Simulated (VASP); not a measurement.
# WC: single point with PBE

WC:

```xyz
2
Lattice="2.8572 0.0000 0.0000 -1.4286 2.4744 0.0000 0.0000 0.0000 2.7885" Properties=species:S:1:pos:R:3 pbc="T T T"
W     0.0000    0.0000    0.0000
C     1.4286    0.8248    1.3943
```

- Program: VASP 6.6.1
- Task: single point
- Functional: PBE
- Potentials or basis: VASP PAW PBE potentials, release 64 (W_sv, C)
- Cutoff: 600 eV
- k mesh: 11 × 11 × 10
- Occupations: methfessel-paxton, width 0.1 eV
- Spin: no spin polarisation
- Dipole correction: no
- Further INCAR settings: ALGO = Normal; EDIFF = 1e-06; NBANDS = 16

The pressure is 30.5 GPa. The band gap on the k mesh is zero (bands 9 and 10 overlap by 1.29 eV).

Stress tensor (GPa, compression positive):
```
29.34  0.00  0.00
 0.00 29.34  0.00
 0.00  0.00 32.80
```

Levels at points of the mesh, in eV from the Fermi level:
```csv
k point,band 5,band 6,band 7,band 8,band 9,band 10,band 11,band 12,band 13,band 14
"(0.00, 0.00, 0.00)",-14.93,-4.70,-3.64,-3.64,0.02,3.39,3.39,5.83,5.83,6.63
"(0.00, 0.00, 0.50)",-10.58,-9.07,-2.24,-2.24,-0.73,-0.73,3.80,4.58,4.58,10.23
```

Run time: 12 s on 1 thread of Intel Xeon 8481C, with other jobs on the host, peak memory 0.17 GiB.

Caveat: the cell stands under pressure; spin-orbit coupling is left out, which moves the levels of the heavy elements.
